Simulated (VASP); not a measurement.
# Rh (Fm-3m) in VASP: further runs

The runs below take Rh through single point, with revPBE.

Everything below comes from runs of VASP 6.6.1. Logs are shortened: lines on timing, memory, paths and dates and some standing lists are left out, and cuts for length are marked.

**1. The cell of the first run**

Symmetry: Fm-3m, No. 225, cubic system. The conventional cell has a = 3.847 Å, b = 3.847 Å, c = 3.847 Å, α = 90.00°, β = 90.00°, γ = 90.00°. Rh (site symmetry m-3m) has 12 Rh at 2.72 Å within 3.6 Å.

**2. Single point, revPBE, collinear spin, ferromagnetic start (14.24 Å³/atom)**

File INCAR:

```
PREC = Accurate
ENCUT = 520
EDIFF = 1E-7
ISMEAR = -1
SIGMA = 0.05
LREAL = False
LASPH = True
NELM = 150
ALGO = Normal
ISIF = 2
LWAVE = False
LCHARG = False
ISPIN = 2
MAGMOM = 1
LORBIT = 11
LMAXMIX = 4
GGA = RE
NBANDS = 18
```

File KPOINTS:

```
regular mesh
0
Gamma
  23 23 23
```

File POSCAR:

```
Rh
1.0
    0.0000000000      1.9236023117      1.9236023117
    1.9236023117      0.0000000000      1.9236023117
    1.9236023117      1.9236023117      0.0000000000
Rh
1
Direct
    0.0000000000      0.0000000000      0.0000000000
```

Potentials or basis: VASP PAW PBE potentials, release 64 (Rh_pv).

Command:

```console
$ cat potpaw_PBE.64/Rh_pv/POTCAR > POTCAR
$ mpirun -np 1 vasp_std > vasp.out
```

OUTCAR:

```text
PREC = Accurate
   ENCUT = 520
   EDIFF = 1E-7
   ISMEAR = -1
   LREAL = False
   LASPH = True
   NELM = 150
   ISIF = 2
   ISPIN = 2
   LORBIT = 11
   GGA = RE

 ion  position               nearest neighbor table
   1  0.000  0.000  0.000-

  LATTYP: Found a face centered cubic cell.
 ALAT       =     3.8472046234

  Lattice vectors:

 A1 = (   0.0000000000,   1.9236023117,   1.9236023117)
 A2 = (   1.9236023117,   0.0000000000,   1.9236023117)
 A3 = (   1.9236023117,   1.9236023117,   0.0000000000)

Analysis of symmetry for initial positions (statically):
=====================================================================
 Subroutine PRICEL returns:
 Original cell was already a primitive cell.

 Routine SETGRP: Setting up the symmetry group for a
 face centered cubic supercell.

 Subroutine GETGRP returns: Found 48 space group operations
 (whereof 48 operations were pure point group operations)
 out of a pool of 48 trial point group operations.

The static configuration has the point symmetry O_h .

Analysis of symmetry for dynamics (positions and initial velocities):
=====================================================================
 Subroutine PRICEL returns:
 Original cell was already a primitive cell.

 Routine SETGRP: Setting up the symmetry group for a
 face centered cubic supercell.

 Subroutine GETGRP returns: Found 48 space group operations
 (whereof 48 operations were pure point group operations)
 out of a pool of 48 trial point group operations.

The dynamic configuration has the point symmetry O_h .

Analysis of structural, dynamic, and magnetic symmetry:
=====================================================================
 Subroutine PRICEL returns:
 Original cell was already a primitive cell.

 Routine SETGRP: Setting up the symmetry group for a
 face centered cubic supercell.

 Subroutine GETGRP returns: Found 48 space group operations
 (whereof 48 operations were pure point group operations)
 out of a pool of 48 trial point group operations.

The overall configuration has the point symmetry O_h .

 Subroutine INISYM returns: Found 48 space group operations
 (whereof 48 operations are pure point group operations),
 and found     1 'primitive' translations

----------------------------------------------------------------------------------------

                                     Primitive cell

  volume of cell :      14.2356

  direct lattice vectors                    reciprocal lattice vectors
     0.000000000  1.923602312  1.923602312    -0.259928987  0.259928987  0.259928987
     1.923602312  0.000000000  1.923602312     0.259928987 -0.259928987  0.259928987
     1.923602312  1.923602312  0.000000000     0.259928987  0.259928987 -0.259928987

  length of vectors
     2.720384478  2.720384478  2.720384478     0.450210212  0.450210212  0.450210212

  position of ions in fractional coordinates (direct lattice)
     0.000000000  0.000000000  0.000000000

  ion indices of the primitive-cell ions
   primitive index   ion index
                 1           1

----------------------------------------------------------------------------------------

 KPOINTS: regular mesh

Automatic generation of k-mesh.
 Grid dimensions read from file:
 generate k-points for:   23   23   23

 Generating k-lattice:

  Cartesian coordinates                     Fractional coordinates (reciprocal lattice)
    -0.011301260  0.011301260  0.011301260     0.043478261  0.000000000  0.000000000
     0.011301260 -0.011301260  0.011301260     0.000000000  0.043478261  0.000000000
     0.011301260  0.011301260 -0.011301260     0.000000000  0.000000000  0.043478261

  Length of vectors
     0.019574357  0.019574357  0.019574357

  Shift w.r.t. Gamma in fractional coordinates (k-lattice)
     0.000000000  0.000000000  0.000000000

 Subroutine IBZKPT returns following result:
 ===========================================

 Found    364 irreducible k-points:

 Following reciprocal coordinates:
            Coordinates               Weight
  0.000000  0.000000  0.000000      1.000000
  0.043478  0.000000  0.000000      8.000000
  0.086957  0.000000  0.000000      8.000000
  0.130435  0.000000  0.000000      8.000000
  0.173913  0.000000  0.000000      8.000000
  0.217391  0.000000  0.000000      8.000000
[... 16 lines left out ...]
  0.478261  0.043478  0.000000     24.000000
 -0.478261  0.043478  0.000000     24.000000
 [... further k-points ...]
   k-points           NKPTS =    364   k-points in BZ     NKDIM =    364   number of bands    NBANDS=     18
   number of dos      NEDOS =    301   number of ions     NIONS =      1
   total plane-waves  NPLWV =   8000
   dimension x,y,z NGX =    20 NGY =   20 NGZ =   20
   dimension x,y,z NGXF=    40 NGYF=   40 NGZF=   40
   ions per type =               1
   NGX,Y,Z   is equivalent  to a cutoff of  12.22, 12.22, 12.22 a.u.
   NGXF,Y,Z  is equivalent  to a cutoff of  24.44, 24.44, 24.44 a.u.
 SYSTEM =  unknown system
   PREC   = accura    normal or accurate (medium, high low for compatibility)
   ISTART =      0    job   : 0-new  1-cont  2-samecut
   ICHARG =      2    charge: 1-file 2-atom 10-const
   ISPIN  =      2    spin polarized calculation?
   LNONCOLLINEAR =      F non collinear calculations
   LSORBIT =      F    spin-orbit coupling
   LASPH  =      T    aspherical Exc in radial PAW
   ENCUT  =  520.0 eV  38.22 Ry    6.18 a.u.   5.06  5.06  5.06*2*pi/ulx,y,z
   NELM   =    150;   NELMIN=  2; NELMDL= -5     # of ELM steps
   EDIFF  = 0.1E-06   stopping-criterion for ELM
   LREAL  =      F    real-space projection
   EDIFFG = 0.1E-05   stopping-criterion for IOM
   NSW    =      0    number of steps for IOM
   IBRION =     -1    ionic relax: 0-MD 1-quasi-New 2-CG
   NFREE  =      0    steps in history (QN), initial steepest desc. (CG)
   ISIF   =      2    stress and relaxation
   ISYM   =      2    0-nonsym 1-usesym 2-fastsym
   POTIM  = 0.5000    time-step for ionic-motion
   TEBEG  =    0.0;   TEEND  =   0.0 temperature during run
   PSTRESS=    0.0 pullay stress
   NELECT =      15.0000    total number of electrons
   NUPDOWN=      -1.0000    fix difference up-down
   EMIN   =  10.00;   EMAX   =-10.00  energy-range for DOS
   EFERMI =   0.00;   METHOD = LEGACY
   ISMEAR =    -1;   SIGMA  =   0.05  broadening in eV -4-tet -1-fermi 0-gaus
   EFERMI_NEDOS =   21; number of points for ismear=-14 and -15
   IALGO  =     38    algorithm
   IMIX   =      4    mixing-type and parameters
     AMIX     =   0.40;   BMIX     =  1.00
     AMIX_MAG =   1.60;   BMIX_MAG =  1.00
  volume/ion in A,a.u.               =      14.24        96.07
  Fermi-wavevector in a.u.,A,eV,Ry     =   1.665891  3.148078 37.758799  2.775193
  Thomas-Fermi vector in A             =   2.752182
   LORBIT       =     11    0 simple, 1 ext, 2 COOP (PROOUT), +10 PAW based schemes
   GGA     = RE    functional components
   LHFCALC =     F    Hartree Fock is set to
   AEXX    =    0.0000 exact exchange contribution
   IVDW    =     0    specifies the selected vdW correction
   LEPSILON=     F    determine dielectric tensor
   LRPA    =     F    only Hartree local field effects (RPA)
 spin polarized calculation
  energy-cutoff  :      520.00
  volume of cell :       14.24
 maximum number of plane-waves:       392
   NGX = 11   NGY = 11   NGZ = 11

 number of electron      14.9999999 magnetization       0.0003732

 number of electron      14.9999999 magnetization      -0.0000267

 Free energy of the ion-electron system (eV)
  ---------------------------------------------------
  ext. energy  EPLUGINS =         0.00000000
  ---------------------------------------------------
  free energy    TOTEN  =        -6.75576343 eV

  energy without entropy =       -6.74451979  energy(sigma->0) =       -6.75014161

 E-fermi :  11.3325     XC(G=0): -13.7362

 val. band max:       11.3303284105   @ k =  -0.4783   0.3913   0.0000
 cond. band min:      11.3549168928   @ k =  -0.3043   0.0435   0.0000
 fundamental gap:      0.0245884823
 Fermi energy:        11.3324542568

 spin component 1

 k-point     1 :       0.0000    0.0000    0.0000
  band No.  band energies     occupation
      1     -34.9834      1.00000
      2     -34.9834      1.00000
      3     -34.9834      1.00000
      4       3.6610      1.00000
      5       8.4274      1.00000
      6       8.4274      1.00000
[... 10 lines left out ...]
     17      43.0411      0.00000
     18      43.0411      0.00000

 k-point     2 :       0.0435    0.0000    0.0000
  band No.  band energies     occupation
      1     -34.9958      1.00000
      2     -34.9850      1.00000
      3     -34.9850      1.00000
      4       3.7351      1.00000
      5       8.3949      1.00000
      6       8.4562      1.00000
[... 10 lines left out ...]
     17      42.8196      0.00000
     18      42.8196      0.00000
[... 442 lines left out ...]
 k-point    24 :      -0.4783    0.0435    0.0000
  band No.  band energies     occupation
      1     -35.6266      1.00000
      2     -35.0824      1.00000
      3     -35.0755      1.00000
      4       5.5723      1.00000
      5       8.3086      1.00000
      6       8.4014      1.00000
[... 10 lines left out ...]
     17      43.0953      0.00000
     18      49.2027      0.00000

 [... further k-points ...]

 spin component 2

 k-point     1 :       0.0000    0.0000    0.0000
  band No.  band energies     occupation
      1     -34.9834      1.00000
      2     -34.9834      1.00000
      3     -34.9834      1.00000
      4       3.6610      1.00000
      5       8.4273      1.00000
      6       8.4273      1.00000
[... 10 lines left out ...]
     17      43.0411      0.00000
     18      43.0411      0.00000

 k-point     2 :       0.0435    0.0000    0.0000
  band No.  band energies     occupation
      1     -34.9958      1.00000
      2     -34.9851      1.00000
      3     -34.9851      1.00000
      4       3.7351      1.00000
      5       8.3949      1.00000
      6       8.4561      1.00000
[... 10 lines left out ...]
     17      42.8196      0.00000
     18      42.8196      0.00000
[... 442 lines left out ...]
 k-point    24 :      -0.4783    0.0435    0.0000
  band No.  band energies     occupation
      1     -35.6266      1.00000
      2     -35.0824      1.00000
      3     -35.0755      1.00000
      4       5.5723      1.00000
      5       8.3086      1.00000
      6       8.4014      1.00000
[... 10 lines left out ...]
     17      43.0953      0.00000
     18      49.2021      0.00000

 [... further k-points ...]

------------------------ aborting loop because EDIFF is reached ----------------------------------------

  FORCE on cell =-STRESS in cart. coord.  units (eV):
  Direction    XX          YY          ZZ          XY          YZ          ZX
  --------------------------------------------------------------------------------------
  -------------------------------------------------------------------------------------
  Total        0.0071159      0.0071159      0.0071159      0.0000000      0.0000000      0.0000000
  in kB        0.8008766      0.8008766      0.8008766      0.0000000      0.0000000      0.0000000
  external PRESSURE =       0.8008766 kB  Pullay stress =       0.0000000 kB

 VOLUME and BASIS-vectors are now :
 -----------------------------------------------------------------------------
  energy-cutoff  :      520.00
  volume of cell :       14.24
      direct lattice vectors                 reciprocal lattice vectors
     0.000000000  1.923602312  1.923602312    -0.259928987  0.259928987  0.259928987
     1.923602312  0.000000000  1.923602312     0.259928987 -0.259928987  0.259928987
     1.923602312  1.923602312  0.000000000     0.259928987  0.259928987 -0.259928987

 POSITION                                       TOTAL-FORCE (eV/Angst)
 -----------------------------------------------------------------------------------
      0.00000      0.00000      0.00000         0.000000      0.000000      0.000000
 -----------------------------------------------------------------------------------
    total drift:                                0.000000     -0.000000      0.000000

  FREE ENERGIE OF THE ION-ELECTRON SYSTEM (eV)
  ---------------------------------------------------
  free  energy   TOTEN  =        -6.7557634346 eV

  energy  without entropy=       -6.7445197922  energy(sigma->0) =       -6.75014161

 total charge

# of ion       s       p       d       tot
------------------------------------------
    1        0.401   6.278   7.053  13.731

 magnetization (x)

# of ion       s       p       d       tot
------------------------------------------
    1        0.000   0.000  -0.000  -0.000
```

It took 84 s on 1 thread of Intel Xeon Platinum 8559C (Emerald Rapids), shared host; peak memory 0.24 GiB.

What came out:

* Free energy: -6.7558 eV
* Pressure: 0.1 GPa
* Net moment: 0.00 μB per cell
* Valence electrons inside the program's atomic spheres: Rh 13.73

Levels at points of the mesh, in eV from the Fermi level:
Spin up:
| k point | band 3 | band 4 | band 5 | band 6 | band 7 | band 8 | band 9 | band 10 | band 11 | band 12 |
| --- | --- | --- | --- | --- | --- | --- | --- | --- | --- | --- |
| (0.00, 0.00, 0.00) | -46.32 | -7.67 | -2.91 | -2.91 | -2.91 | -0.94 | -0.94 | 16.02 | 20.69 | 21.30 |
Spin down:
| k point | band 4 | band 5 | band 6 | band 7 | band 8 | band 9 | band 10 | band 11 |
| --- | --- | --- | --- | --- | --- | --- | --- | --- |
| (0.00, 0.00, 0.00) | -7.67 | -2.91 | -2.91 | -2.91 | -0.94 | -0.94 | 16.02 | 20.69 |

Caveat: the PAW data sets were made with another functional, which shifts forces and pressure a little.

(Part 1 of 2 ends here.)
